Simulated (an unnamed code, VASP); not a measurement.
## One calculation of Rh, two programs

File INCAR:

```
PREC     = Accurate       # precision mode
ENCUT    = 600            # plane-wave cutoff, eV
EDIFF    = 1E-7           # SCF threshold, eV
ISMEAR   = -1             # smearing method
SIGMA    = 0.05           # smearing width, eV
LREAL    = False          # projectors in reciprocal space
LASPH    = True           # aspherical terms in the spheres
NELM     = 60             # most SCF steps
ALGO     = Normal         # electronic algorithm
ISIF     = 3              # what is computed and relaxed
LWAVE    = False          # write WAVECAR
LCHARG   = False          # write CHGCAR
GGA      = PS             # functional
IBRION   = 2              # ionic algorithm
NSW      = 80             # ionic steps
EDIFFG   = -0.01          # ionic threshold
```

Contents of KPOINTS:

```
Automatic mesh
0
Gamma
  11 11 6
```

The input POSCAR:

```
Rh
1.0
    2.7309790422      0.0000000000      0.0000000000
   -1.3654895211      2.3650972278      0.0000000000
    0.0000000000      0.0000000000      4.4284890000
Rh
2
Direct
    0.3333333333      0.6666666667      0.2500000000
    0.6666666667      0.3333333333      0.7500000000
```

input.yaml

```yaml
crystal:
  lattice:
    - [2.7309790422, 0.0, 0.0]
    - [-1.3654895211, 2.3650972278, 0.0]
    - [0.0, 0.0, 4.428489]
  atoms:
    - { symbol: Rh, position: [0.3333333333, 0.6666666667, 0.25] }
    - { symbol: Rh, position: [0.6666666667, 0.3333333333, 0.75] }
kpoints:
  mp_grid: { grid: [11, 11, 6] }
scf:
  occupations: { method: fermi_dirac, width: 0.05 }
hamiltonian:
  xc: pbesol
  pseudopotentials: { kind: all_electron, lapw: { basis_error: 0.001 } }
output:
  forces: true
  stress: true
relax:
  f_tol: 0.01
  max_steps: 60
  cell: {}
```

Alike in both runs: task relaxation of cell and atoms; functional PBEsol; k mesh 11 × 11 × 6; occupations fermi-dirac, width 0.05 eV; no spin polarisation.

```csv
,VASP,unnamed code
version,VASP 6.6.1,unnamed code
potentials or method,"VASP PAW PBE potentials, release 64 (Rh_pv), cutoff 600 eV","all-electron LAPW, scalar-relativistic"
```

```tsv
	VASP	unnamed code	unnamed code less VASP
relaxed volume (Å³/atom)	13.55	13.56	+0.006
relaxed length of the cell vector where the two differ most in proportion (Å)	2.685	2.686	+0.0005
```

VASP's potentials were made for PBE, not for PBEsol. The unnamed code ran all-electron here, and VASP with PAW potentials.

Cost of the runs:

|  | VASP | unnamed code |
| --- | --- | --- |
| wall time | not given | 68 s |
| run on | 1 core | 1 thread |
| processor | Intel Xeon Platinum 8559C (Emerald Rapids) | Arm Neoverse V2 |
| launch command | `mpirun -np 1 vasp_std > vasp.out` | `dft run input.yaml --threads 1 --pin off --max-ram 3072MiB --backend cpu --events-out ev --progress --plain --runs-dir out` |

Each time is that of a single run on a shared host, so it is rough. The unnamed code's time covers its whole relaxation, of 6 steps. The unnamed code was a development build.
